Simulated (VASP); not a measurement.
Set up this calculation in VASP 6.6.1, as the native input.

```
Task                   : single point
Functional             : revPBE
Potentials or basis    : VASP PAW PBE potentials, release 64 (Fe)
Cutoff                 : 600 eV
k mesh                 : 13 × 13 × 13, shifted
Occupations            : fermi-dirac, width 0.02 eV
Spin                   : collinear spin, ferromagnetic start
Starting moments       : [3.5] μB
Dipole correction      : no
Further INCAR settings : ALGO = Normal; EDIFF = 1e-06; NBANDS = 14
```

The structure of Fe lies in POSCAR:

```
Fe
1.0
   -1.3868927362      1.3868927362      1.3868927362
    1.3868927362     -1.3868927362      1.3868927362
    1.3868927362      1.3868927362     -1.3868927362
Fe
1
Direct
    0.0000000000      0.0000000000      0.0000000000
```

One way to write it, as run:

INCAR

```
SYSTEM = Fe
PREC = Accurate ; ENCUT = 600
EDIFF = 1E-6 ; ISMEAR = -1
SIGMA = 0.02 ; LREAL = .False.
LASPH = .True. ; NELM = 200
ALGO = Normal ; ISIF = 2
LWAVE = .False. ; LCHARG = .False.
ISPIN = 2 ; MAGMOM = 3.5
LORBIT = 11 ; LMAXMIX = 4
GGA = RE ; NBANDS = 14
GGA_COMPAT = .False.
```

KPOINTS

```
Automatic mesh
0
Gamma
  13 13 13
  0.5 0.5 0.5
```

Potentials or basis: VASP PAW PBE potentials, release 64 (Fe).

The run is started by

```bash
$ cat potpaw_PBE.64/Fe/POTCAR > POTCAR
$ mpirun -np 1 vasp_std > vasp.out
```

It gave:

```
Pressure                                              : 19.4 GPa
Net moment                                            : 2.17 μB per cell
Site moments                                          : Fe +2.15 μB
Valence electrons inside the program's atomic spheres : Fe 7.40
```

Caveat: the cell stands under pressure; the PAW data sets were made with another functional, which shifts forces and pressure a little.

Run time: 33 s on 1 thread of Intel Xeon 8481C, on a shared host, peak memory 0.15 GiB.
